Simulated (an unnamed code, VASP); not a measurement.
**MgC2 in VASP and in the unnamed code**

```xyz
6
Lattice="3.8701 0.0000 0.0000 0.0000 3.8701 0.0000 0.0000 0.0000 4.8853" Properties=species:S:1:pos:R:3 pbc="T T T"
Mg    0.0000    0.0000    2.4426
Mg    1.9351    1.9351    0.0000
C     1.5003    2.3699    2.4426
C     2.3699    1.5003    2.4426
C     3.4353    3.4353    0.0000
C     0.4348    0.4348    0.0000
```

Alike in both runs: task single point; functional revPBE; dispersion D4; k mesh 7 × 7 × 6; occupations gaussian, width 0.01 eV; no spin polarisation.

```csv
,VASP,unnamed code
version,VASP 6.6.1,unnamed code
potentials or method,"VASP PAW PBE potentials, release 64 (Mg_sv, C)",unnamed-code PAW
plane-wave cutoff (eV),840,420
valence electrons in the cell,36,36
```

|  | VASP | unnamed code | unnamed code less VASP |
| --- | --- | --- | --- |
| gap on the k mesh at the Fermi level (eV) | 2.54 | 2.54 | 0.000 |
| least direct gap on the mesh (eV) | 2.96 | 2.96 | -0.004 |
| pressure (GPa) | 15.2 | 15.2 | -0.02 |
| traceless stress, the component that is largest in VASP (GPa) | -1.79 | -1.60 | +0.194 |
| rms of the force components (eV/Å) | 1.056 | 0.993 | -0.0631 |

VASP's potentials were made for PBE, not for revPBE. Atom by atom the forces differ by 0.063 eV/Å (rms over components).

Noted on the unnamed code's run: odd divisions of the mesh miss points on the zone boundary, where band edges often lie, so the gap on the mesh can be too wide.

How long it took:

- unnamed code: 3.7 s of wall time on 2 threads of an Intel Xeon Platinum 8259CL (Skylake/Cascade Lake), started by `dft run input.yaml --threads 2 --pin off --max-ram 5632MiB --backend cpu --events-out ev --progress --plain --runs-dir out`.

Each time is that of a single run on a host shared with other jobs, which can slow it. A time includes anything else that the run computed. The unnamed code was a development build.
